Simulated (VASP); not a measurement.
# In3SbAs2 (I-4m2) in VASP: a series of runs

In3SbAs2 is run at these levels: PBE; tasks: single point.

Everything below comes from runs of VASP 6.6.1. Logs are shortened: lines on timing, memory, paths and dates and some standing lists are left out, and cuts for length are marked.

**1. The cell of the first run**

Symmetry: I-4m2, No. 119, tetragonal system. The conventional cell has a = 4.429 Å, b = 4.429 Å, c = 18.760 Å, α = 90.00°, β = 90.00°, γ = 90.00°. Within 3.5 Å of As (site symmetry 2mm) lie 4 In at 2.67 Å. Within 3.5 Å of In (site symmetry -4m2) lie 4 As at 2.67 Å. Within 3.5 Å of In (site symmetry 2mm) lie 2 As at 2.67 Å and 2 Sb at 2.80 Å. Sb (site symmetry -4m2) has 4 In at 2.80 Å within 3.7 Å.

**2. Single point, PBE**

File INCAR:

```
  PREC = Accurate
  ENCUT = 520
  EDIFF = 1E-6
  ISMEAR = -1
  SIGMA = 0.02
  LREAL = F
  LASPH = T
  NELM = 60
  ALGO = Normal
  ISIF = 2
  LWAVE = F
  LCHARG = T
  GGA = PE
  LELF = T
  LVHAR = T
  NBANDS = 36
```

File KPOINTS:

```
Automatic mesh
0
Gamma
  8 8 8
```

File POSCAR:

```
In3SbAs2
1.0
   -2.2142979450      2.2142979450      9.3801167319
    2.2142979450     -2.2142979450      9.3801167319
    2.2142979450      2.2142979450     -9.3801167319
As In Sb
2 3 1
Direct
    0.1706926286      0.1706926286      0.0000000000
    0.8293073714      0.8293073714      0.0000000000
    0.7500000000      0.2500000000      0.5000000000
    0.4088772153      0.9088772153      0.5000000000
    0.0911227847      0.5911227847      0.5000000000
    0.5000000000      0.5000000000      0.0000000000
```

Potentials or basis: VASP PAW PBE potentials, release 64 (As, In_d, Sb).

The run is started by

```sh
$ cat potpaw_PBE.64/As/POTCAR potpaw_PBE.64/In_d/POTCAR potpaw_PBE.64/Sb/POTCAR > POTCAR
$ mpirun -np 1 vasp_std > vasp.out
```

OUTCAR:

```text
PREC = Accurate
   ENCUT = 520
   EDIFF = 1E-6
   ISMEAR = -1
   LREAL = F
   LASPH = T
   NELM = 60
   ISIF = 2
   GGA = PE

 ion  position               nearest neighbor table
   1  0.171  0.171  0.000-   3 2.67   3 2.67   5 2.67   5 2.67
   2  0.829  0.829  0.000-   3 2.67   3 2.67   4 2.67   4 2.67
   3  0.750  0.250  0.500-   1 2.67   2 2.67   2 2.67   1 2.67
   4  0.409  0.909  0.500-   2 2.67   2 2.67   6 2.80   6 2.80
   5  0.091  0.591  0.500-   1 2.67   1 2.67   6 2.80   6 2.80
   6  0.500  0.500  0.000-   5 2.80   4 2.80   5 2.80   4 2.80

  LATTYP: Found a body centered tetragonal cell.
 ALAT       =     4.4285958900
 C/A-ratio  =     4.2361583513

  Lattice vectors:

 A1 = (  -2.2142979450,   2.2142979450,   9.3801167319)
 A2 = (   2.2142979450,  -2.2142979450,   9.3801167319)
 A3 = (   2.2142979450,   2.2142979450,  -9.3801167319)

Analysis of symmetry for initial positions (statically):
=====================================================================
 Subroutine PRICEL returns:
 Original cell was already a primitive cell.

 Routine SETGRP: Setting up the symmetry group for a
 body centered tetragonal supercell.

 Subroutine GETGRP returns: Found  8 space group operations
 (whereof  8 operations were pure point group operations)
 out of a pool of 16 trial point group operations.

The static configuration has the point symmetry D_2d.

Analysis of symmetry for dynamics (positions and initial velocities):
=====================================================================
 Subroutine PRICEL returns:
 Original cell was already a primitive cell.

 Routine SETGRP: Setting up the symmetry group for a
 body centered tetragonal supercell.

 Subroutine GETGRP returns: Found  8 space group operations
 (whereof  8 operations were pure point group operations)
 out of a pool of 16 trial point group operations.

The dynamic configuration has the point symmetry D_2d.

 Subroutine INISYM returns: Found  8 space group operations
 (whereof  8 operations are pure point group operations),
 and found     1 'primitive' translations

----------------------------------------------------------------------------------------

                                     Primitive cell

  volume of cell :     183.9672

  direct lattice vectors                    reciprocal lattice vectors
    -2.214297945  2.214297945  9.380116732     0.000000000  0.225805204  0.053304241
     2.214297945 -2.214297945  9.380116732     0.225805204  0.000000000  0.053304241
     2.214297945  2.214297945 -9.380116732     0.225805204  0.225805204  0.000000000

  length of vectors
     9.889025265  9.889025265  9.889025265     0.232011492  0.232011492  0.319336782

  position of ions in fractional coordinates (direct lattice)
     0.170692629  0.170692629  0.000000000
     0.829307371  0.829307371  0.000000000
     0.750000000  0.250000000  0.500000000
     0.408877215  0.908877215  0.500000000
     0.091122785  0.591122785  0.500000000
     0.500000000  0.500000000  0.000000000

  ion indices of the primitive-cell ions
   primitive index   ion index
                 1           1
                 2           2
                 3           3
                 4           4
                 5           5
                 6           6

----------------------------------------------------------------------------------------

 KPOINTS: Automatic mesh

Automatic generation of k-mesh.
 Grid dimensions read from file:
 generate k-points for:    8    8    8

 Generating k-lattice:

  Cartesian coordinates                     Fractional coordinates (reciprocal lattice)
     0.000000000  0.028225651  0.006663030     0.125000000  0.000000000  0.000000000
     0.028225651  0.000000000  0.006663030     0.000000000  0.125000000  0.000000000
     0.028225651  0.028225651  0.000000000     0.000000000  0.000000000  0.125000000

  Length of vectors
     0.029001436  0.029001436  0.039917098

  Shift w.r.t. Gamma in fractional coordinates (k-lattice)
     0.000000000  0.000000000  0.000000000

 Subroutine IBZKPT returns following result:
 ===========================================

 Found     59 irreducible k-points:

 Following reciprocal coordinates:
            Coordinates               Weight
  0.000000  0.000000  0.000000      1.000000
  0.125000  0.000000  0.000000      8.000000
  0.250000  0.000000  0.000000      8.000000
  0.375000  0.000000  0.000000      8.000000
  0.500000  0.000000  0.000000      4.000000
  0.125000  0.125000  0.000000      8.000000
[... 16 lines left out ...]
  0.250000  0.125000  0.125000     16.000000
  0.375000  0.125000  0.125000      8.000000
 [... further k-points ...]
   k-points           NKPTS =     59   k-points in BZ     NKDIM =     59   number of bands    NBANDS=     36
   number of dos      NEDOS =    301   number of ions     NIONS =      6
   total plane-waves  NPLWV = 512000
   dimension x,y,z NGX =    80 NGY =   80 NGZ =   80
   dimension x,y,z NGXF=   160 NGYF=  160 NGZF=  160
   ions per type =               2   3   1
   NGX,Y,Z   is equivalent  to a cutoff of  13.45, 13.45, 13.45 a.u.
   NGXF,Y,Z  is equivalent  to a cutoff of  26.90, 26.90, 26.90 a.u.
 SYSTEM =  unknown system
   PREC   = accura    normal or accurate (medium, high low for compatibility)
   ISTART =      0    job   : 0-new  1-cont  2-samecut
   ICHARG =      2    charge: 1-file 2-atom 10-const
   ISPIN  =      1    spin polarized calculation?
   LNONCOLLINEAR =      F non collinear calculations
   LSORBIT =      F    spin-orbit coupling
   LASPH  =      T    aspherical Exc in radial PAW
   ENCUT  =  520.0 eV  38.22 Ry    6.18 a.u.  18.39 18.39 18.39*2*pi/ulx,y,z
   NELM   =     60;   NELMIN=  2; NELMDL= -5     # of ELM steps
   EDIFF  = 0.1E-05   stopping-criterion for ELM
   LREAL  =      F    real-space projection
   EDIFFG = 0.1E-04   stopping-criterion for IOM
   NSW    =      0    number of steps for IOM
   IBRION =     -1    ionic relax: 0-MD 1-quasi-New 2-CG
   NFREE  =      0    steps in history (QN), initial steepest desc. (CG)
   ISIF   =      2    stress and relaxation
   ISYM   =      2    0-nonsym 1-usesym 2-fastsym
   POTIM  = 0.5000    time-step for ionic-motion
   TEBEG  =    0.0;   TEEND  =   0.0 temperature during run
   PSTRESS=    0.0 pullay stress
   NELECT =      54.0000    total number of electrons
   NUPDOWN=      -1.0000    fix difference up-down
   EMIN   =  10.00;   EMAX   =-10.00  energy-range for DOS
   EFERMI =   0.00;   METHOD = LEGACY
   ISMEAR =    -1;   SIGMA  =   0.02  broadening in eV -4-tet -1-fermi 0-gaus
   EFERMI_NEDOS =   21; number of points for ismear=-14 and -15
   IALGO  =     38    algorithm
   IMIX   =      4    mixing-type and parameters
     AMIX     =   0.40;   BMIX     =  1.00
     AMIX_MAG =   1.60;   BMIX_MAG =  1.00
  volume/ion in A,a.u.               =      30.66       206.91
  Fermi-wavevector in a.u.,A,eV,Ry     =   1.087993  2.056008 16.105598  1.183728
  Thomas-Fermi vector in A             =   2.224164
   LORBIT       =      0    0 simple, 1 ext, 2 COOP (PROOUT), +10 PAW based schemes
   GGA     = PE    functional components
   LHFCALC =     F    Hartree Fock is set to
   AEXX    =    0.0000 exact exchange contribution
   IVDW    =     0    specifies the selected vdW correction
   LEPSILON=     F    determine dielectric tensor
   LRPA    =     F    only Hartree local field effects (RPA)
 non-spin polarized calculation
  energy-cutoff  :      520.00
  volume of cell :      183.97
 maximum number of plane-waves:      4980
 NGX is ok and might be reduce to    80
   NGX = 37   NGY = 37   NGZ = 37

 number of electron      54.0000005 magnetization

 Free energy of the ion-electron system (eV)
  ---------------------------------------------------
  ext. energy  EPLUGINS =         0.00000000
  ---------------------------------------------------
  free energy    TOTEN  =       -22.24542120 eV

  energy without entropy =      -22.24520997  energy(sigma->0) =      -22.24531558

 E-fermi :   4.5093     XC(G=0):  -8.8159

 val. band max:        4.4971945762   @ k =   0.0000   0.0000   0.0000
 cond. band min:       4.8173723782   @ k =  -0.1250  -0.1250   0.1250
 fundamental gap:      0.3201778020
 Fermi energy:         4.5093375271

 k-point     1 :       0.0000    0.0000    0.0000
  band No.  band energies     occupation
      1     -10.1234      2.00000
      2     -10.0535      2.00000
      3     -10.0025      2.00000
      4     -10.0025      2.00000
      5      -9.9844      2.00000
      6      -9.9464      2.00000
[... 28 lines left out ...]
     35       8.0153      0.00000
     36      11.0395      0.00000

 k-point     2 :       0.1250    0.0000    0.0000
  band No.  band energies     occupation
      1     -10.1206      2.00000
      2     -10.0541      2.00000
      3     -10.0068      2.00000
      4     -10.0008      2.00000
      5      -9.9809      2.00000
      6      -9.9508      2.00000
[... 28 lines left out ...]
     35       8.4163      0.00000
     36      10.0452      0.00000

 k-point     3 :       0.2500    0.0000    0.0000
  band No.  band energies     occupation
      1     -10.1145      2.00000
      2     -10.0622      2.00000
      3     -10.0142      2.00000
      4      -9.9969      2.00000
      5      -9.9728      2.00000
      6      -9.9584      2.00000
[... 28 lines left out ...]
     35       9.1066      0.00000
     36       9.7915      0.00000
[... 742 lines left out ...]
 k-point    23 :       0.2500    0.1250    0.1250
  band No.  band energies     occupation
      1     -10.1184      2.00000
      2     -10.1036      2.00000
      3     -10.0367      2.00000
      4      -9.9768      2.00000
      5      -9.9558      2.00000
      6      -9.9475      2.00000
[... 28 lines left out ...]
     35       9.8045      0.00000
     36      10.2710      0.00000

 k-point    24 :       0.3750    0.1250    0.1250
  band No.  band energies     occupation
      1     -10.1195      2.00000
      2     -10.1116      2.00000
      3     -10.0401      2.00000
      4      -9.9740      2.00000
      5      -9.9555      2.00000
      6      -9.9455      2.00000
[... 28 lines left out ...]
     35       9.7947      0.00000
     36      10.3436      0.00000

 [... further k-points ...]

------------------------ aborting loop because EDIFF is reached ----------------------------------------

  FORCE on cell =-STRESS in cart. coord.  units (eV):
  Direction    XX          YY          ZZ          XY          YZ          ZX
  --------------------------------------------------------------------------------------
  -------------------------------------------------------------------------------------
  Total        2.0718681      2.0718681      2.0570243      0.0000000      0.0000000      0.0000000
  in kB       18.0439798     18.0439798     17.9147052      0.0000000      0.0000000      0.0000000
  external PRESSURE =      18.0008883 kB  Pullay stress =       0.0000000 kB

 VOLUME and BASIS-vectors are now :
 -----------------------------------------------------------------------------
  energy-cutoff  :      520.00
  volume of cell :      183.97
      direct lattice vectors                 reciprocal lattice vectors
    -2.214297945  2.214297945  9.380116732     0.000000000  0.225805204  0.053304241
     2.214297945 -2.214297945  9.380116732     0.225805204  0.000000000  0.053304241
     2.214297945  2.214297945 -9.380116732     0.225805204  0.225805204  0.000000000

 POSITION                                       TOTAL-FORCE (eV/Angst)
 -----------------------------------------------------------------------------------
      0.00000      0.00000      3.20223         0.000000      0.000000     -0.008725
      0.00000      0.00000     15.55800        -0.000000     -0.000000      0.008725
      0.00000      2.21430      4.69006        -0.000000     -0.000000     -0.000000
      2.21430      0.00000      7.67063        -0.000000     -0.000000      0.008174
      2.21430      0.00000      1.70948         0.000000      0.000000     -0.008174
      0.00000      0.00000      9.38012        -0.000000     -0.000000      0.000000
 -----------------------------------------------------------------------------------
    total drift:                                0.000000     -0.000000     -0.000000

  FREE ENERGIE OF THE ION-ELECTRON SYSTEM (eV)
  ---------------------------------------------------
  free  energy   TOTEN  =       -22.2454211965 eV

  energy  without entropy=      -22.2452099656  energy(sigma->0) =      -22.24531558
```

Run time: 26 min. Hardware: 1 thread of Oxide Virtual Turin-like, shared host; peak memory 1.1 GiB.

Results:

```
Free energy            : -22.2454 eV
Pressure               : 1.8 GPa
Largest force          : 0.009 eV/Å
Band gap on the k mesh : zero (filled and empty bands touch)
```

Forces in eV/Å, atoms in the order of the input:
```
As   0.000  0.000 -0.009
As   0.000  0.000  0.009
In   0.000  0.000  0.000
In   0.000  0.000  0.008
In   0.000  0.000 -0.008
Sb   0.000  0.000  0.000
```

Levels at points of the mesh, in eV from the Fermi level:
```tsv
k point	band 23	band 24	band 25	band 26	band 27	band 28	band 29	band 30	band 31	band 32
(0.00, 0.00, 0.00)	-1.71	-1.71	-0.54	-0.10	-0.01	-0.01	1.56	1.57	2.25	2.48
(0.50, 0.00, 0.00)	-2.33	-1.34	-1.32	-1.03	-0.52	0.58	1.70	2.20	3.86	4.24
(0.50, 0.50, 0.00)	-2.71	-2.68	-2.67	-2.27	-2.24	1.43	1.70	2.83	2.85	2.93
(0.50, 0.50, 0.50)	-2.36	-1.12	-1.12	-0.57	-0.57	1.37	1.61	1.88	1.91	2.56
```

Caveat: semilocal functionals underestimate gaps, and a narrow one can read as zero; spin-orbit coupling is left out, which moves the levels of the heavy elements.

**3. Single point, PBE**

This run uses another cell than the first one, of 31.83 Å³/atom.

File INCAR:

```
ALGO = Normal
EDIFF = 1E-6
ENCUT = 520
GGA = PE
ISIF = 2
ISMEAR = -1
LASPH = True
LCHARG = False
LREAL = False
LWAVE = False
NBANDS = 36
NELM = 100
PREC = Accurate
SIGMA = 0.02
```

File KPOINTS:

```
k-points
0
Gamma
  8 8 8
```

File POSCAR:

```
In3SbAs2
1.0
   -2.2423580098      2.2423580098      9.4953287602
    2.2423580098     -2.2423580098      9.4953287602
    2.2423580098      2.2423580098     -9.4953287602
As In Sb
2 3 1
Direct
    0.1705848524      0.1705848524      0.0000000000
    0.8294151476      0.8294151476      0.0000000000
    0.7500000000      0.2500000000      0.5000000000
    0.4089956023      0.9089956023      0.5000000000
    0.0910043977      0.5910043977      0.5000000000
    0.5000000000      0.5000000000      0.0000000000
```

Potentials or basis: VASP PAW PBE potentials, release 64 (As, In_d, Sb).

The run is started by

```sh
$ cat potpaw_PBE.64/As/POTCAR potpaw_PBE.64/In_d/POTCAR potpaw_PBE.64/Sb/POTCAR > POTCAR
$ mpirun -np 1 vasp_std > vasp.out
```

Run time: 45 min. Hardware: 1 thread of Oxide Virtual Turin-like, shared host; peak memory 1.1 GiB.

The run converged. Its results:

| Quantity | Value |
| --- | --- |
| Free energy | -22.2845 eV |
| Pressure | 0.0 GPa |
| Largest force | 0.013 eV/Å |
| Band gap on the k mesh | zero (filled and empty bands touch) |

Forces in eV/Å, atoms in the order of the input:
```
As   0.000  0.000  0.001
As   0.000  0.000 -0.001
In   0.000  0.000  0.000
In   0.000  0.000  0.013
In   0.000  0.000 -0.013
Sb   0.000  0.000  0.000
```

Levels at points of the mesh, in eV from the Fermi level:
```csv
k point,band 23,band 24,band 25,band 26,band 27,band 28,band 29,band 30,band 31,band 32
"(0.00, 0.00, 0.00)",-1.62,-1.62,-0.71,-0.10,-0.01,-0.01,1.58,1.61,2.20,2.45
"(0.50, 0.00, 0.00)",-2.21,-1.27,-1.25,-0.98,-0.49,0.52,1.62,2.09,3.86,4.22
"(0.50, 0.50, 0.00)",-2.57,-2.53,-2.52,-2.15,-2.12,1.49,1.70,2.77,2.86,2.93
"(0.50, 0.50, 0.50)",-2.24,-1.06,-1.06,-0.53,-0.53,1.41,1.59,1.78,1.82,2.57
```

Caveat: semilocal functionals underestimate gaps, and a narrow one can read as zero; spin-orbit coupling is left out, which moves the levels of the heavy elements.

The gap in the log of VASP goes by the Fermi energy; the results here count the filled bands.